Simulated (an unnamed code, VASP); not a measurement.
**One calculation of Si4Mo3, two programs**

```xyz
7
Lattice="0.0000 3.8045 3.8045 3.8045 0.0000 3.8045 3.8045 3.8045 0.0000" Properties=species:S:1:pos:R:3 pbc="T T T"
Si    4.4797    4.4797    4.4797
Si    3.1293    3.1293    4.4797
Si    3.1293    4.4797    3.1293
Si    4.4797    3.1293    3.1293
Mo    5.7067    5.7067    5.7067
Mo    0.0000    0.0000    0.0000
Mo    1.9022    1.9022    1.9022
```

Alike in both runs: task relaxation of cell and atoms; functional PBE; k mesh 4 × 4 × 4; occupations gaussian, width 0.2 eV; no spin polarisation.

|  | VASP | unnamed code |
| --- | --- | --- |
| version | VASP 6.6.1 | unnamed code |
| potentials or method | VASP PAW PBE potentials, release 64 (Si, Mo_sv), cutoff 500 eV | scalar-relativistic, plane waves, PAW |
| valence electrons in the cell | 58 | 58 |

The unnamed code gave:

| Quantity | Value |
| --- | --- |
| gap on the k mesh at the Fermi level, each at its own relaxed structure (eV) | none |
| relaxed volume (Å³/atom) | 20.17 |
| relaxed cell length with the largest relative difference (Å) | 5.845 |

Task: Estimate VASP's values.

Result: gap on the k mesh at the Fermi level, each at its own relaxed structure (eV): none; relaxed volume (Å³/atom): 20.08; relaxed cell length with the largest relative difference (Å): 5.836.

A gap of «none» marks a metal or a gap that the smearing closes.

Noted on VASP's run: the volume moved by over 15 %.

How long it took:

|  | VASP | unnamed code |
| --- | --- | --- |
| wall time | not given | 15 s |
| run on | 1 core | 1 thread |
| processor | Intel Xeon 6975P-C (Granite Rapids) | Intel Xeon 6975P-C (Granite Rapids) |
| launch command | `mpirun -np 1 vasp_std > vasp.out` | `dft run input.yaml --threads 1 --pin off --max-ram 2560MiB --backend cpu --events-out ev --progress --plain --runs-dir out` |

Each time is that of a single run on a shared host, so it is rough. The unnamed code's time covers its whole relaxation, of 6 steps. The unnamed code was a development build. These times show the scale of the cost.
